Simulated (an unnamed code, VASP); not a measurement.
**Ge4H in VASP and in the unnamed code**

INCAR

```
SYSTEM = Ge4H
PREC = Accurate ; ENCUT = 520
EDIFF = 1E-7 ; ISMEAR = 0
SIGMA = 0.1 ; LREAL = .False.
LASPH = .True. ; NELM = 100
ALGO = Normal ; ISIF = 2
LWAVE = .False. ; LCHARG = .False.
LDIPOL = .True. ; IDIPOL = 3
DIPOL = 0.5 0.5 0.328 ; GGA = PE
IVDW = 12 ; NBANDS = 36
```

The input KPOINTS:

```
Automatic mesh
0
Gamma
  7 7 1
  0 0 0
```

Contents of POSCAR:

```
Ge4H
1.0
    4.0303587907      0.0000000000      0.0000000000
    0.0000000000      4.0303587907      0.0000000000
    0.0000000000      0.0000000000     21.6416627718
Ge H
4 1
Direct
    0.0000000000      0.5000000000      0.1848286817
    0.0000000000      0.0000000000      0.2506714513
    0.5000000000      0.0000000000      0.3196569899
    0.5000000000      0.5000000000      0.3854446333
    0.8750000000      0.6250000000      0.5009625594
```

Input for the unnamed code:

```yaml
crystal:
  lattice:
    - [4.0303587907, 0.0, 0.0]
    - [0.0, 4.0303587907, 0.0]
    - [0.0, 0.0, 21.6416627718]
  atoms:
    - { symbol: Ge, position: [0.0, 0.5, 0.1848286817] }
    - { symbol: Ge, position: [0.0, 0.0, 0.2506714513] }
    - { symbol: Ge, position: [0.5, 0.0, 0.3196569899] }
    - { symbol: Ge, position: [0.5, 0.5, 0.3854446333] }
    - { symbol: H, position: [0.875, 0.625, 0.5009625594] }
basis:
  ecutwfc: 420
kpoints:
  mp_grid: { grid: [7, 7, 1] }
hamiltonian:
  xc: pbe
  pseudopotentials: { kind: paw, paw: { folder: soft_1 } }
  dispersion: d3bj
scf:
  occupations: { method: gaussian, width: 0.1 }
output:
  forces: true
  eigenvalues: true
efield:
  axis: 3
  dipole_correction: true
  ramp_width: 0.04
```

Alike in both runs: task single point; functional PBE; dispersion D3(BJ); k mesh 7 × 7 × 1; occupations gaussian, width 0.1 eV; no spin polarisation.

|  | VASP | unnamed code |
| --- | --- | --- |
| version | VASP 6.6.1 | unnamed code |
| potentials or method | VASP PAW PBE potentials, release 64 (Ge_d, H) | scalar-relativistic, plane waves, PAW |
| plane-wave cutoff (eV) | 520 | 420 |
| valence electrons in the cell | 57 | 57 |

```tsv
	VASP	unnamed code	unnamed code less VASP
gap on the k mesh at the Fermi level (eV)	none	none	-
rms of the force components (eV/Å)	0.440	0.439	-0.0003
```

Atom by atom the forces differ by 0.001 eV/Å (rms over components). A gap of «none» marks a metal or a gap that the smearing closes.

Run times:

|  | VASP | unnamed code |
| --- | --- | --- |
| wall time | not given | 28 s |
| run on | 1 core | 1 thread |
| processor | Intel Xeon 8259CL | Arm Neoverse V2 |
| launch command | `mpirun -np 1 vasp_std > vasp.out` | `dft run input.yaml --threads 1 --pin off --max-ram 3072MiB --backend cpu --events-out ev --progress --plain --runs-dir out` |

Each run was timed once on a host shared with other jobs, which can slow it. A run may also have computed things that aren't shown. The unnamed code was a development build. These times show the scale of the cost.
